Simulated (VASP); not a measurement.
# Co (Im-3m) in VASP: single point with LDA

Aim: the single point of Co with LDA.

Everything below comes from runs of VASP 6.6.1. Logs are shortened: lines on timing, memory, paths and dates and some standing lists are left out, and cuts for length are marked.

## (1) The cell of the first run

It takes space group Im-3m (No. 229, cubic). Conventional cell: a = 2.701 Å, b = 2.701 Å, c = 2.701 Å, α = 90.00°, β = 90.00°, γ = 90.00°. Co (site symmetry m-3m) has 14 Co at 2.34 to 2.70 Å within 3.1 Å.

## (2) Single point, LDA

File INCAR:

```
PREC = Accurate
ENCUT = 520
EDIFF = 1E-6
ISMEAR = -1
SIGMA = 0.13605693000000002
LREAL = False
LASPH = True
NELM = 60
ALGO = Normal
ISIF = 2
LWAVE = False
LCHARG = False
GGA = CA
NBANDS = 10
```

File KPOINTS:

```
Automatic mesh
0
Gamma
  17 17 17
```

File POSCAR:

```
Co
1.0
   -1.3505713174      1.3505713174      1.3505713174
    1.3505713174     -1.3505713174      1.3505713174
    1.3505713174      1.3505713174     -1.3505713174
Co
1
Direct
    0.0000000000      0.0000000000      0.0000000000
```

Potentials or basis: VASP PAW LDA potentials, release 64 (Co).

Run with:

```console
$ cat potpaw_LDA.64/Co/POTCAR > POTCAR
$ mpirun -np 1 vasp_std > vasp.out
```

OUTCAR:

```text
PREC = Accurate
   ENCUT = 520
   EDIFF = 1E-6
   ISMEAR = -1
   LREAL = False
   LASPH = True
   NELM = 60
   ISIF = 2
   GGA = CA

 ion  position               nearest neighbor table
   1  0.000  0.000  0.000-

  LATTYP: Found a body centered cubic cell.
 ALAT       =     2.7011426348

  Lattice vectors:

 A1 = (  -1.3505713174,   1.3505713174,   1.3505713174)
 A2 = (   1.3505713174,  -1.3505713174,   1.3505713174)
 A3 = (   1.3505713174,   1.3505713174,  -1.3505713174)

Analysis of symmetry for initial positions (statically):
=====================================================================
 Subroutine PRICEL returns:
 Original cell was already a primitive cell.

 Routine SETGRP: Setting up the symmetry group for a
 body centered cubic supercell.

 Subroutine GETGRP returns: Found 48 space group operations
 (whereof 48 operations were pure point group operations)
 out of a pool of 48 trial point group operations.

The static configuration has the point symmetry O_h .

Analysis of symmetry for dynamics (positions and initial velocities):
=====================================================================
 Subroutine PRICEL returns:
 Original cell was already a primitive cell.

 Routine SETGRP: Setting up the symmetry group for a
 body centered cubic supercell.

 Subroutine GETGRP returns: Found 48 space group operations
 (whereof 48 operations were pure point group operations)
 out of a pool of 48 trial point group operations.

The dynamic configuration has the point symmetry O_h .

 Subroutine INISYM returns: Found 48 space group operations
 (whereof 48 operations are pure point group operations),
 and found     1 'primitive' translations

----------------------------------------------------------------------------------------

                                     Primitive cell

  volume of cell :       9.8540

  direct lattice vectors                    reciprocal lattice vectors
    -1.350571317  1.350571317  1.350571317     0.000000000  0.370213697  0.370213697
     1.350571317 -1.350571317  1.350571317     0.370213697  0.000000000  0.370213697
     1.350571317  1.350571317 -1.350571317     0.370213697  0.370213697  0.000000000

  length of vectors
     2.339258141  2.339258141  2.339258141     0.523561231  0.523561231  0.523561231

  position of ions in fractional coordinates (direct lattice)
     0.000000000  0.000000000  0.000000000

  ion indices of the primitive-cell ions
   primitive index   ion index
                 1           1

----------------------------------------------------------------------------------------

 KPOINTS: Automatic mesh

Automatic generation of k-mesh.
 Grid dimensions read from file:
 generate k-points for:   17   17   17

 Generating k-lattice:

  Cartesian coordinates                     Fractional coordinates (reciprocal lattice)
     0.000000000  0.021777276  0.021777276     0.058823529  0.000000000  0.000000000
     0.021777276  0.000000000  0.021777276     0.000000000  0.058823529  0.000000000
     0.021777276  0.021777276  0.000000000     0.000000000  0.000000000  0.058823529

  Length of vectors
     0.030797719  0.030797719  0.030797719

  Shift w.r.t. Gamma in fractional coordinates (k-lattice)
     0.000000000  0.000000000  0.000000000

 Subroutine IBZKPT returns following result:
 ===========================================

 Found    165 irreducible k-points:

 Following reciprocal coordinates:
            Coordinates               Weight
  0.000000  0.000000  0.000000      1.000000
  0.058824  0.000000  0.000000     12.000000
  0.117647  0.000000  0.000000     12.000000
  0.176471  0.000000  0.000000     12.000000
  0.235294  0.000000  0.000000     12.000000
  0.294118  0.000000  0.000000     12.000000
[... 16 lines left out ...]
  0.411765  0.117647  0.000000     48.000000
  0.176471  0.176471  0.000000     24.000000
 [... further k-points ...]
   k-points           NKPTS =    165   k-points in BZ     NKDIM =    165   number of bands    NBANDS=     10
   number of dos      NEDOS =    301   number of ions     NIONS =      1
   total plane-waves  NPLWV =   5832
   dimension x,y,z NGX =    18 NGY =   18 NGZ =   18
   dimension x,y,z NGXF=    36 NGYF=   36 NGZF=   36
   ions per type =               1
   NGX,Y,Z   is equivalent  to a cutoff of  12.79, 12.79, 12.79 a.u.
   NGXF,Y,Z  is equivalent  to a cutoff of  25.58, 25.58, 25.58 a.u.
 SYSTEM =  unknown system
   PREC   = accura    normal or accurate (medium, high low for compatibility)
   ISTART =      0    job   : 0-new  1-cont  2-samecut
   ICHARG =      2    charge: 1-file 2-atom 10-const
   ISPIN  =      1    spin polarized calculation?
   LNONCOLLINEAR =      F non collinear calculations
   LSORBIT =      F    spin-orbit coupling
   LASPH  =      T    aspherical Exc in radial PAW
   ENCUT  =  520.0 eV  38.22 Ry    6.18 a.u.   4.35  4.35  4.35*2*pi/ulx,y,z
   NELM   =     60;   NELMIN=  2; NELMDL= -5     # of ELM steps
   EDIFF  = 0.1E-05   stopping-criterion for ELM
   LREAL  =      F    real-space projection
   EDIFFG = 0.1E-04   stopping-criterion for IOM
   NSW    =      0    number of steps for IOM
   IBRION =     -1    ionic relax: 0-MD 1-quasi-New 2-CG
   NFREE  =      0    steps in history (QN), initial steepest desc. (CG)
   ISIF   =      2    stress and relaxation
   ISYM   =      2    0-nonsym 1-usesym 2-fastsym
   POTIM  = 0.5000    time-step for ionic-motion
   TEBEG  =    0.0;   TEEND  =   0.0 temperature during run
   PSTRESS=    0.0 pullay stress
   NELECT =       9.0000    total number of electrons
   NUPDOWN=      -1.0000    fix difference up-down
   EMIN   =  10.00;   EMAX   =-10.00  energy-range for DOS
   EFERMI =   0.00;   METHOD = LEGACY
   ISMEAR =    -1;   SIGMA  =   0.14  broadening in eV -4-tet -1-fermi 0-gaus
   EFERMI_NEDOS =   21; number of points for ismear=-14 and -15
   IALGO  =     38    algorithm
   IMIX   =      4    mixing-type and parameters
     AMIX     =   0.40;   BMIX     =  1.00
     AMIX_MAG =   1.60;   BMIX_MAG =  1.00
  volume/ion in A,a.u.               =       9.85        66.50
  Fermi-wavevector in a.u.,A,eV,Ry     =   1.588369  3.001583 34.326370  2.522917
  Thomas-Fermi vector in A             =   2.687383
   LORBIT       =      0    0 simple, 1 ext, 2 COOP (PROOUT), +10 PAW based schemes
   GGA     = CA    functional components
   LHFCALC =     F    Hartree Fock is set to
   AEXX    =    0.0000 exact exchange contribution
   IVDW    =     0    specifies the selected vdW correction
   LEPSILON=     F    determine dielectric tensor
   LRPA    =     F    only Hartree local field effects (RPA)
 non-spin polarized calculation
  energy-cutoff  :      520.00
  volume of cell :        9.85
 maximum number of plane-waves:       273
 NGX is ok and might be reduce to    18
   NGX =  9   NGY =  9   NGZ =  9

 number of electron       8.9999993 magnetization

 Free energy of the ion-electron system (eV)
  ---------------------------------------------------
  ext. energy  EPLUGINS =         0.00000000
  ---------------------------------------------------
  free energy    TOTEN  =        -7.88908274 eV

  energy without entropy =       -7.71297599  energy(sigma->0) =       -7.80102936

 E-fermi :  11.3154     XC(G=0): -14.3235

 val. band max:       11.3153325784   @ k =  -0.1765   0.1765   0.1176
 cond. band min:      11.3236443617   @ k =   0.2353   0.2353   0.0000
 fundamental gap:      0.0083117833
 Fermi energy:        11.3153979608

 k-point     1 :       0.0000    0.0000    0.0000
  band No.  band energies     occupation
      1       1.9649      2.00000
      2       9.2549      2.00000
      3       9.2549      2.00000
      4       9.2549      2.00000
      5      10.9919      1.83020
      6      10.9919      1.83020
      7      38.0847      0.00000
      8      38.0847      0.00000
      9      38.0847      0.00000
     10      44.2953      0.00000

 k-point     2 :       0.0588    0.0000    0.0000
  band No.  band energies     occupation
      1       2.1222      2.00000
      2       9.2093      2.00000
      3       9.2502      2.00000
      4       9.3414      2.00000
      5      10.9441      1.87739
      6      10.9954      1.82613
      7      37.1824      0.00000
      8      37.9020      0.00000
      9      38.0199      0.00000
     10      43.5544      0.00000

 k-point     3 :       0.1176    0.0000    0.0000
  band No.  band energies     occupation
      1       2.5841      2.00000
      2       9.0802      2.00000
      3       9.2236      2.00000
      4       9.5937      1.99999
      5      10.8322      1.94423
      6      11.0071      1.81203
      7      35.0249      0.00000
      8      37.2041      0.00000
      9      37.8553      0.00000
     10      42.4536      0.00000

 k-point     4 :       0.1765    0.0000    0.0000
  band No.  band energies     occupation
      1       3.3151      2.00000
      2       8.8884      2.00000
      3       9.1540      2.00000
      4       9.9906      1.99988
      5      10.7332      1.97268
      6      11.0292      1.78243
      7      32.2891      0.00000
      8      35.9881      0.00000
      9      37.6517      0.00000
     10      40.2645      0.00000
[... 222 lines left out ...]
 k-point    22 :       0.3529    0.1176    0.0000
  band No.  band energies     occupation
      1       6.4785      2.00000
      2       8.1295      2.00000
      3       9.6188      1.99999
      4      10.8710      1.92653
      5      11.3931      0.72213
      6      13.1254      0.00000
      7      21.5623      0.00000
      8      28.9616      0.00000
      9      32.8694      0.00000
     10      38.6545      0.00000

 k-point    23 :       0.4118    0.1176    0.0000
  band No.  band energies     occupation
      1       6.5295      2.00000
      2       8.0625      2.00000
      3       9.9966      1.99988
      4      10.9106      1.90290
      5      11.5300      0.34236
      6      13.8771      0.00000
      7      19.9557      0.00000
      8      28.6229      0.00000
      9      32.4290      0.00000
     10      38.6239      0.00000

 k-point    24 :       0.1765    0.1765    0.0000
  band No.  band energies     occupation
      1       5.5148      2.00000
      2       8.5196      2.00000
      3       8.6321      2.00000
      4      10.5953      1.98999
      5      11.1933      1.42077
      6      11.5985      0.22199
      7      28.0403      0.00000
      8      29.0940      0.00000
      9      34.9943      0.00000
     10      39.1348      0.00000

 [... further k-points ...]
[... 5 lines left out ...]
  --------------------------------------------------------------------------------------
  -------------------------------------------------------------------------------------
  Total       -0.0558887     -0.0558887     -0.0558887      0.0000000      0.0000000     -0.0000000
  in kB       -9.0870358     -9.0870358     -9.0870358      0.0000000      0.0000000     -0.0000000
  external PRESSURE =      -9.0870358 kB  Pullay stress =       0.0000000 kB

 VOLUME and BASIS-vectors are now :
 -----------------------------------------------------------------------------
  energy-cutoff  :      520.00
  volume of cell :        9.85
      direct lattice vectors                 reciprocal lattice vectors
    -1.350571317  1.350571317  1.350571317     0.000000000  0.370213697  0.370213697
     1.350571317 -1.350571317  1.350571317     0.370213697  0.000000000  0.370213697
     1.350571317  1.350571317 -1.350571317     0.370213697  0.370213697  0.000000000

 POSITION                                       TOTAL-FORCE (eV/Angst)
 -----------------------------------------------------------------------------------
      0.00000      0.00000      0.00000        -0.000000      0.000000     -0.000000
 -----------------------------------------------------------------------------------
    total drift:                                0.000000      0.000000      0.000000

  FREE ENERGIE OF THE ION-ELECTRON SYSTEM (eV)
  ---------------------------------------------------
  free  energy   TOTEN  =        -7.8890827421 eV

  energy  without entropy=       -7.7129759857  energy(sigma->0) =       -7.80102936
```

Run time: 18 s. Hardware: 1 thread of Intel Xeon 8259CL, shared host; peak memory 0.13 GiB.

What came out:

```
Free energy : -7.8891 eV
Pressure    : -0.9 GPa
```

Levels at points of the mesh, in eV from the Fermi level:
| k point | band 2 | band 3 | band 4 | band 5 | band 6 | band 7 | band 8 | band 9 |
| --- | --- | --- | --- | --- | --- | --- | --- | --- |
| (0.00, 0.00, 0.00) | -2.06 | -2.06 | -2.06 | -0.32 | -0.32 | 26.77 | 26.77 | 26.77 |

Caveat: the run has no spin polarisation. Spin polarisation is off, so any magnetic state and its effect on volume and gap are missing.
